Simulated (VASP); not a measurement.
## GaN: single point with LDA

Crystal: GaN.

```
Ga N
1.0
    -3.15158    0.00000    0.00000
     0.00000    0.00000   -5.13825
     0.00000   -5.45869    0.00000
Ga N
4 4
Direct
  0.50000 0.00377 0.16993
  0.00000 0.00119 0.66340
  0.00000 0.50119 0.33660
  0.50000 0.50377 0.83007
  0.50000 0.61484 0.16713
  0.00000 0.61604 0.66619
  0.00000 0.11604 0.33381
  0.50000 0.11484 0.83287
```

This cell differs from its parent crystal: atoms displaced along several vibrational modes.

```json
{
 "Program": "VASP 6.6.1",
 "Task": "single point",
 "Functional": "LDA",
 "Potentials or basis": "VASP PAW LDA potentials, release 64 (Ga_d, N)",
 "Cutoff": "520 eV",
 "k mesh": "8 × 6 × 6",
 "Occupations": "gaussian, width 0.05 eV",
 "Spin": "no spin polarisation"
}
```

```json
{"Pressure": "1.6 GPa", "Largest force": "0.891 eV/Å", "Band gap on the k mesh": "2.10 eV"}
```

Forces in eV/Å, atoms in the order of the input:
```
Ga   0.000  0.494  0.742
Ga   0.000 -0.509  0.457
Ga   0.000  0.509  0.457
Ga   0.000 -0.494  0.742
N    0.000  0.017 -0.582
N    0.000 -0.036 -0.617
N    0.000  0.036 -0.617
N    0.000 -0.017 -0.582
```

Stress tensor (GPa, compression positive):
```
 3.57  0.00  0.00
 0.00  3.58  0.00
 0.00  0.00 -2.42
```

Levels at points of the mesh, in eV from the valence-band top:
| k point | band 32 | band 33 | band 34 | band 35 | band 36 | band 37 | band 38 | band 39 | band 40 | band 41 |
| --- | --- | --- | --- | --- | --- | --- | --- | --- | --- | --- |
| (0.00, 0.00, 0.00) | -1.14 | -1.07 | -0.11 | -0.11 | 0.00 | 2.10 | 4.24 | 4.91 | 5.63 | 5.98 |
| (0.50, 0.00, 0.00) | -4.15 | -2.44 | -2.40 | -1.99 | -1.84 | 5.66 | 5.87 | 6.70 | 6.79 | 7.71 |
| (0.00, 0.50, 0.00) | -1.92 | -0.64 | -0.64 | -0.63 | -0.63 | 4.32 | 4.32 | 4.41 | 4.41 | 7.62 |
| (0.50, 0.50, 0.00) | -3.69 | -1.77 | -1.77 | -1.62 | -1.62 | 5.75 | 5.75 | 5.88 | 5.88 | 8.00 |
| (0.00, 0.00, 0.50) | -2.12 | -0.73 | -0.70 | -0.65 | -0.64 | 4.31 | 4.41 | 5.87 | 5.91 | 7.33 |
| (0.50, 0.00, 0.50) | -2.94 | -2.27 | -2.18 | -1.29 | -1.22 | 4.81 | 5.00 | 5.57 | 5.68 | 5.90 |
| (0.00, 0.50, 0.50) | -2.15 | -1.59 | -1.59 | -1.35 | -1.35 | 5.20 | 5.20 | 5.34 | 5.34 | 7.56 |
| (0.50, 0.50, 0.50) | -2.15 | -1.99 | -1.99 | -1.85 | -1.85 | 4.29 | 4.29 | 4.46 | 4.46 | 7.56 |

Run time: 4.3 min on 1 thread of Intel(R) Xeon(R) Platinum 8488C (Sapphire Rapids), on a shared host, peak memory 0.33 GiB.

Caveat: the cell differs from its parent crystal (atoms displaced along several vibrational modes); the stress differs along the axes, from -2 to 4 GPa.
